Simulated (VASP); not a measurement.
BN, 4 atoms in the cell. Symmetry: P6_3mc, No. 186, hexagonal system. The conventional cell has a = 2.550 Å, b = 2.550 Å, c = 4.210 Å, α = 90.00°, β = 90.00°, γ = 120.00°. B (site symmetry 3m) has 4 N at 1.56 to 1.58 Å within 2.1 Å. N (site symmetry 3m) has 4 B at 1.56 to 1.58 Å within 2.1 Å. 

```yaml
Program: VASP 6.6.1
Task: single point
Functional: PBEsol
Potentials_or_basis: VASP PAW PBE potentials, release 64 (B, N)
Cutoff: 600 eV
k_mesh: 12 × 12 × 6
Occupations: gaussian, width 0.02 eV
Spin: no spin polarisation
Dipole_correction: no
Further_INCAR_settings: ALGO = Normal; EDIFF = 1e-06; NBANDS = 16
```

Potentials or basis: VASP PAW PBE potentials, release 64 (B, N).

The run is started by

```sh
$ cat potpaw_PBE.64/B/POTCAR potpaw_PBE.64/N/POTCAR > POTCAR
$ mpirun -np 1 vasp_std > vasp.out
```

Hardware: 1 thread of Intel(R) Xeon(R) Processor (Emerald Rapids), with other jobs on the host.

How long does it take, and how much memory?

It took 23 s on 1 thread of Intel(R) Xeon(R) Processor (Emerald Rapids), on a shared host, peak memory 0.15 GiB. Counts: scf iterations 12, k points 76.
